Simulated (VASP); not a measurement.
Wanted: the native input for a VASP 6.6.1 run.

```yaml
Task: single point
Functional: PBEsol
Potentials_or_basis: VASP PAW PBE potentials, release 64 (Ti_sv, N)
Cutoff: 600 eV
k_mesh: 14 × 14 × 14
Occupations: fermi-dirac, width 0.1 eV
Spin: no spin polarisation
Dipole_correction: no
Further_INCAR_settings: ALGO = Normal; EDIFF = 1e-06; NBANDS = 16
```

The structure of TiN lies in POSCAR:

```
TiN
1.0
    2.1023587957      2.1023587957      0.0000000000
   -2.1023587957      2.1023587957      0.0000000000
    0.0000000000      2.1023587957      2.1023587957
Ti N
1 1
Direct
    0.0000000000      0.0000000000      0.0000000000
    0.5000000000      0.5000000000      0.0000000000
```

The input as run:

INCAR

```
SYSTEM = TiN
  PREC = Accurate
  ENCUT = 600
  EDIFF = 1E-6
  ISMEAR = -1
  SIGMA = 0.1
  LREAL = .False.
  LASPH = .True.
  NELM = 120
  ALGO = Normal
  ISIF = 2
  LWAVE = .False.
  LCHARG = .False.
  GGA = PS
  NBANDS = 16
  GGA_COMPAT = .False.
```

KPOINTS

```
regular mesh
0
Gamma
  14 14 14
  0 0 0
```

Potentials or basis: VASP PAW PBE potentials, release 64 (Ti_sv, N).

The run is started by

```bash
$ cat potpaw_PBE.64/Ti_sv/POTCAR potpaw_PBE.64/N/POTCAR > POTCAR
$ mpirun -np 1 vasp_std > vasp.out
```

It gave:

```yaml
Pressure: 0.3 GPa
Band_gap_on_the_k_mesh: zero (an odd number of electrons rules out a gap without spin polarisation)
```

Caveat: the PAW data sets were made with another functional, which shifts forces and pressure a little; an odd number of electrons without spin polarisation forces a metal; a magnetic or distorted state may lie lower.

Wall time 31 s on 1 thread of Intel(R) Xeon(R) Processor (Emerald Rapids), on a shared host, peak memory 0.17 GiB.
